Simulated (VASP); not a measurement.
# Ge (Fd-3m) in VASP: single point with LDA

Aim: the single point of Ge with LDA.

All numbers are computed with VASP 6.6.1; they aren't measurements. Logs are shortened: lines on timing, memory, paths and dates and some standing lists are left out, and cuts for length are marked.

### Step 1. The cell of the first run

It takes space group Fd-3m (No. 227, cubic). The conventional cell has a = 5.622 Å, b = 5.622 Å, c = 5.622 Å, α = 90.00°, β = 90.00°, γ = 90.00°. Ge (site symmetry -43m) has 4 Ge at 2.43 Å within 3.2 Å.

### Step 2. Single point, LDA

INCAR reads:

```
ALGO     = Normal         # electronic algorithm
EDIFF    = 1E-6           # SCF threshold, eV
ENCUT    = 500            # plane-wave cutoff, eV
GGA      = CA             # functional
GGA_COMPAT= F            
ISIF     = 2              # what is computed and relaxed
ISMEAR   = 0              # smearing method
LASPH    = T              # aspherical terms in the spheres
LCHARG   = F              # write CHGCAR
LREAL    = F              # projectors in reciprocal space
LWAVE    = F              # write WAVECAR
NBANDS   = 21             # bands
NELM     = 120            # most SCF steps
PREC     = Accurate       # precision mode
SIGMA    = 0.1            # smearing width, eV
```

KPOINTS reads:

```
k-points
0
Gamma
  12 12 12
```

POSCAR reads:

```
Ge
1.0
    0.0000000000      2.8107737105      2.8107737105
    2.8107737105      0.0000000000      2.8107737105
    2.8107737105      2.8107737105      0.0000000000
Ge
2
Direct
    0.0000000000      0.0000000000      0.0000000000
    0.2500000000      0.2500000000      0.2500000000
```

Potentials or basis: VASP PAW LDA potentials, release 64 (Ge_d).

On the command line:

```console
cat potpaw_LDA.64/Ge_d/POTCAR > POTCAR
mpirun -np 1 vasp_std > vasp.out
```

OUTCAR:

```text
EDIFF = 1E-6
   ENCUT = 500
   GGA = CA
   ISIF = 2
   ISMEAR = 0
   LASPH = T
   LREAL = F
   NELM = 120
   PREC = Accurate

 ion  position               nearest neighbor table
   1  0.000  0.000  0.000-   2 2.43   2 2.43   2 2.43   2 2.43
   2  0.250  0.250  0.250-   1 2.43   1 2.43   1 2.43   1 2.43

  LATTYP: Found a face centered cubic cell.
 ALAT       =     5.6215474210

  Lattice vectors:

 A1 = (   0.0000000000,   2.8107737105,   2.8107737105)
 A2 = (   2.8107737105,   0.0000000000,   2.8107737105)
 A3 = (   2.8107737105,   2.8107737105,   0.0000000000)

Analysis of symmetry for initial positions (statically):
=====================================================================
 Subroutine PRICEL returns:
 Original cell was already a primitive cell.

 Routine SETGRP: Setting up the symmetry group for a
 face centered cubic supercell.

 Subroutine GETGRP returns: Found 48 space group operations
 (whereof 24 operations were pure point group operations)
 out of a pool of 48 trial point group operations.

The static configuration has the point symmetry T_d .
 The point group associated with its full space group is O_h .

Analysis of symmetry for dynamics (positions and initial velocities):
=====================================================================
 Subroutine PRICEL returns:
 Original cell was already a primitive cell.

 Routine SETGRP: Setting up the symmetry group for a
 face centered cubic supercell.

 Subroutine GETGRP returns: Found 48 space group operations
 (whereof 24 operations were pure point group operations)
 out of a pool of 48 trial point group operations.

The dynamic configuration has the point symmetry T_d .
 The point group associated with its full space group is O_h .

 Subroutine INISYM returns: Found 48 space group operations
 (whereof 24 operations are pure point group operations),
 and found     1 'primitive' translations

----------------------------------------------------------------------------------------

                                     Primitive cell

  volume of cell :      44.4127

  direct lattice vectors                    reciprocal lattice vectors
     0.000000000  2.810773710  2.810773710    -0.177886963  0.177886963  0.177886963
     2.810773710  0.000000000  2.810773710     0.177886963 -0.177886963  0.177886963
     2.810773710  2.810773710  0.000000000     0.177886963  0.177886963 -0.177886963

  length of vectors
[... 74 lines left out ...]
   ISTART =      0    job   : 0-new  1-cont  2-samecut
   ICHARG =      2    charge: 1-file 2-atom 10-const
   ISPIN  =      1    spin polarized calculation?
   LNONCOLLINEAR =      F non collinear calculations
   LSORBIT =      F    spin-orbit coupling
   LASPH  =      T    aspherical Exc in radial PAW
   ENCUT  =  500.0 eV  36.75 Ry    6.06 a.u.   7.25  7.25  7.25*2*pi/ulx,y,z
   NELM   =    120;   NELMIN=  2; NELMDL= -5     # of ELM steps
   EDIFF  = 0.1E-05   stopping-criterion for ELM
   LREAL  =      F    real-space projection
   EDIFFG = 0.1E-04   stopping-criterion for IOM
   NSW    =      0    number of steps for IOM
   IBRION =     -1    ionic relax: 0-MD 1-quasi-New 2-CG
   NFREE  =      0    steps in history (QN), initial steepest desc. (CG)
   ISIF   =      2    stress and relaxation
   ISYM   =      2    0-nonsym 1-usesym 2-fastsym
   POTIM  = 0.5000    time-step for ionic-motion
   TEBEG  =    0.0;   TEEND  =   0.0 temperature during run
   PSTRESS=    0.0 pullay stress
   NELECT =      28.0000    total number of electrons
   NUPDOWN=      -1.0000    fix difference up-down
   EMIN   =  10.00;   EMAX   =-10.00  energy-range for DOS
   EFERMI =   0.00;   METHOD = LEGACY
   ISMEAR =     0;   SIGMA  =   0.10  broadening in eV -4-tet -1-fermi 0-gaus
   EFERMI_NEDOS =   21; number of points for ismear=-14 and -15
   IALGO  =     38    algorithm
   IMIX   =      4    mixing-type and parameters
     AMIX     =   0.40;   BMIX     =  1.00
     AMIX_MAG =   1.60;   BMIX_MAG =  1.00
  volume/ion in A,a.u.               =      22.21       149.86
  Fermi-wavevector in a.u.,A,eV,Ry     =   1.403756  2.652714 26.810701  1.970531
  Thomas-Fermi vector in A             =   2.526386
   LORBIT       =      0    0 simple, 1 ext, 2 COOP (PROOUT), +10 PAW based schemes
   GGA     = CA    functional components
   LHFCALC =     F    Hartree Fock is set to
   AEXX    =    0.0000 exact exchange contribution
   IVDW    =     0    specifies the selected vdW correction
   LEPSILON=     F    determine dielectric tensor
   LRPA    =     F    only Hartree local field effects (RPA)
 non-spin polarized calculation
 Gauss-broadening in eV      SIGMA  =   0.10
  energy-cutoff  :      500.00
  volume of cell :       44.41
 maximum number of plane-waves:      1158
 NGX is ok and might be reduce to    30

 number of electron      28.0000032 magnetization

 Free energy of the ion-electron system (eV)
  ---------------------------------------------------
  ext. energy  EPLUGINS =         0.00000000
  ---------------------------------------------------
  free energy    TOTEN  =       -10.39085753 eV

  energy without entropy =      -10.39063991  energy(sigma->0) =      -10.39074872

 E-fermi :   4.9463     XC(G=0): -10.3796

 val. band max:        4.9460015534   @ k =   0.0000   0.0000   0.0000
 cond. band min:       5.0386957726   @ k =   0.5000   0.0000   0.0000
 fundamental gap:      0.0926942192
 Fermi energy:         4.9463019900

 k-point     1 :       0.0000    0.0000    0.0000
  band No.  band energies     occupation
      1     -20.0551      2.00000
      2     -20.0551      2.00000
      3     -20.0551      2.00000
      4     -20.0168      2.00000
      5     -20.0168      2.00000
      6     -19.7955      2.00000
[... 565 lines left out ...]
     20      14.6466      0.00000
     21      15.2288      0.00000

 [... further k-points ...]
[... 5 lines left out ...]
  --------------------------------------------------------------------------------------
  -------------------------------------------------------------------------------------
  Total        0.0428592      0.0428592      0.0428592      0.0000000      0.0000000     -0.0000000
  in kB        1.5461327      1.5461327      1.5461327      0.0000000      0.0000000     -0.0000000
  external PRESSURE =       1.5461327 kB  Pullay stress =       0.0000000 kB

 VOLUME and BASIS-vectors are now :
 -----------------------------------------------------------------------------
  energy-cutoff  :      500.00
  volume of cell :       44.41
      direct lattice vectors                 reciprocal lattice vectors
     0.000000000  2.810773710  2.810773710    -0.177886963  0.177886963  0.177886963
     2.810773710  0.000000000  2.810773710     0.177886963 -0.177886963  0.177886963
     2.810773710  2.810773710  0.000000000     0.177886963  0.177886963 -0.177886963

 POSITION                                       TOTAL-FORCE (eV/Angst)
 -----------------------------------------------------------------------------------
      0.00000      0.00000      0.00000         0.000000     -0.000000      0.000000
      1.40539      1.40539      1.40539        -0.000000      0.000000     -0.000000
 -----------------------------------------------------------------------------------
    total drift:                                0.000000     -0.000000      0.000000

  FREE ENERGIE OF THE ION-ELECTRON SYSTEM (eV)
  ---------------------------------------------------
  free  energy   TOTEN  =       -10.3908575303 eV

  energy  without entropy=      -10.3906399114  energy(sigma->0) =      -10.39074872
```

Wall time 51 s (1 thread of Intel Xeon 8481C, shared host); peak memory 0.18 GiB.

Results:

```yaml
Free_energy: -10.3909 eV
Pressure: 0.2 GPa
Band_gap_on_the_k_mesh: 0.03 eV
```

Levels at points of the mesh, in eV from the valence-band top:
```
           k point  band 10  band 11  band 12  band 13  band 14  band 15  band 16  band 17  band 18  band 19
(0.00, 0.00, 0.00)   -24.69   -12.95     0.00     0.00     0.00     0.03     2.54     2.54     2.54     6.26
(0.50, 0.00, 0.00)   -24.67   -10.82    -7.73    -1.43    -1.43     0.13     3.73     3.73     6.98    10.52
(0.50, 0.50, 0.00)   -24.65    -9.00    -9.00    -3.14    -3.14     0.64     0.64     9.57     9.57    11.63
```

Caveat: the smearing spreads over this small gap. A k mesh can miss the band edges.

The gap in the log of VASP goes by the Fermi energy; the results here count the filled bands.